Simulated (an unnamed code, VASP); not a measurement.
# MgS in VASP and in the unnamed code

Contents of POSCAR:

```
MgS
1.0
    0.0216477984      2.6010528330      2.6010528330
    2.6010528330      0.0216477984      2.6010528330
    2.6010528330      2.6010528330      0.0216477984
Mg S
1 1
Direct
    0.0000000000      0.0000000000      0.0000000000
    0.5000000000      0.5000000000      0.5000000000
```

Contents of INCAR.step1:

```
SYSTEM = MgS
PREC = Accurate
ENCUT = 520
ISMEAR = 0
SIGMA = 0.01
LREAL = .False.
LASPH = .True.
NELM = 100
NBANDS = 11
GGA = PE
ALGO = Normal
EDIFF = 1E-4
LWAVE = .True.
LCHARG = .False.
```

INCAR.step2

```
SYSTEM = MgS
PREC = Accurate
ENCUT = 520
EDIFF = 1E-6
ISMEAR = 0
SIGMA = 0.01
LREAL = .False.
LASPH = .True.
NELM = 100
ALGO = Normal
ISIF = 2
LWAVE = .False.
LCHARG = .False.
METAGGA = R2SCAN
LMIXTAU = .True.
NBANDS = 11
ISTART = 1
```

File KPOINTS:

```
Automatic mesh
0
Gamma
  8 8 8
  0 0 0
```

Input for the unnamed code:

```yaml
crystal:
  lattice:
    - [0.0216477984, 2.601052833, 2.601052833]
    - [2.601052833, 0.0216477984, 2.601052833]
    - [2.601052833, 2.601052833, 0.0216477984]
  atoms:
    - { symbol: Mg, position: [0.0, 0.0, 0.0] }
    - { symbol: S, position: [0.5, 0.5, 0.5] }
kpoints:
  mp_grid: { grid: [8, 8, 8] }
  band_path:
    path:
      - [0.0, 0.0, 0.0]
      - [0.5, 0.0, 0.5]
      - [0.625, 0.25, 0.625]
      - [0.375, 0.375, 0.75]
      - [0.5, 0.5, 0.5]
      - [0.5, 0.25, 0.75]
    npoints: 1
hamiltonian:
  xc: r2scan
scf:
  occupations: { method: fixed }
  n_extra_bands: 4
output:
  forces: true
  stress: true
  eigenvalues: true
```

Change from the starting cell: epitaxial_111 strain -0.9%.

Alike in both runs: task single point; functional r2SCAN; k mesh 8 × 8 × 8; no spin polarisation.

|  | VASP | unnamed code |
| --- | --- | --- |
| version | VASP 6.6.1 | unnamed code |
| potentials or method | VASP PAW PBE potentials, release 64 (Mg, S) | plane waves, PAW |
| plane-wave cutoff (eV) | 520 | 500 |
| occupations | gaussian, width 0.01 eV | fixed |
| valence electrons in the cell | 8 | 16 |

VASP gave:

- gap on the k mesh at the Fermi level (eV): 3.42
- pressure (GPa): 0.7
- traceless stress, the component that is largest in VASP (GPa): -0.52

Task: Estimate the unnamed code's values.

Result: gap on the k mesh at the Fermi level (eV): 3.45; pressure (GPa): 1.1; traceless stress, the component that is largest in VASP (GPa): -0.52.

VASP's potentials were made for PBE, not for r2SCAN. VASP's potentials hold 8 valence electrons a cell and the unnamed code's 16, so a difference there can come from the potentials and not from the codes.

Time and hardware:

|  | VASP | unnamed code |
| --- | --- | --- |
| wall time | not given | 2.7 s |
| run on | 1 core | 4 threads |
| processor | Intel Xeon Platinum 8488C (Sapphire Rapids) | not recorded |
| launch command | `mpirun -np 1 vasp_std > vasp.out` | `dft run input.yaml --threads 4 --pin off --max-ram 3686MiB --backend cpu --events-out ev --progress --plain --runs-dir out` |

Each run was timed once on a host shared with other jobs, which can slow it. A run may also have computed things that aren't shown. The unnamed code was a development build. These times show the scale of the cost.
